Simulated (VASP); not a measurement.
Write the native input for VASP 6.6.1 that does the following.

- Task: single point
- Functional: PBE
- Potentials or basis: VASP PAW PBE potentials, release 64 (Sc_sv)
- Cutoff: 520 eV
- k mesh: 12 × 12 × 12
- Occupations: fermi-dirac, width 0.08 eV
- Spin: no spin polarisation
- Dipole correction: no
- Further INCAR settings: ALGO = Normal; EDIFF = 1e-06; NBANDS = 18

The structure of Sc lies in POSCAR:

```
Sc
1.0
    0.0000000000      3.1774730240      3.1774730240
    3.1774730240      0.0000000000      3.1774730240
    3.1774730240      3.1774730240      0.0000000000
Sc
2
Direct
   -0.1250000000     -0.1250000000     -0.1250000000
    0.1250000000      0.1250000000      0.1250000000
```

This isn't the form of Sc at room conditions, which is hcp.

One way to write it, as run:

INCAR

```
PREC = Accurate ; ENCUT = 520
EDIFF = 1E-6 ; ISMEAR = -1
SIGMA = 0.08 ; LREAL = False
LASPH = True ; NELM = 60
ALGO = Normal ; ISIF = 2
LWAVE = False ; LCHARG = False
GGA = PE ; NBANDS = 18
```

KPOINTS

```
regular mesh
0
Gamma
  12 12 12
```

Potentials or basis: VASP PAW PBE potentials, release 64 (Sc_sv).

Command:

```sh
$ cat potpaw_PBE.64/Sc_sv/POTCAR > POTCAR
$ mpirun -np 1 vasp_std > vasp.out
```

It gave:

```json
{
  "Pressure": "0.9 GPa",
  "Band gap on the k mesh": "zero (bands 11 and 12 overlap by 0.65 eV)"
}
```

Run time: 120 s on 1 thread of Intel(R) Xeon(R) Processor (Emerald Rapids) (shared host), peak memory 0.23 GiB.
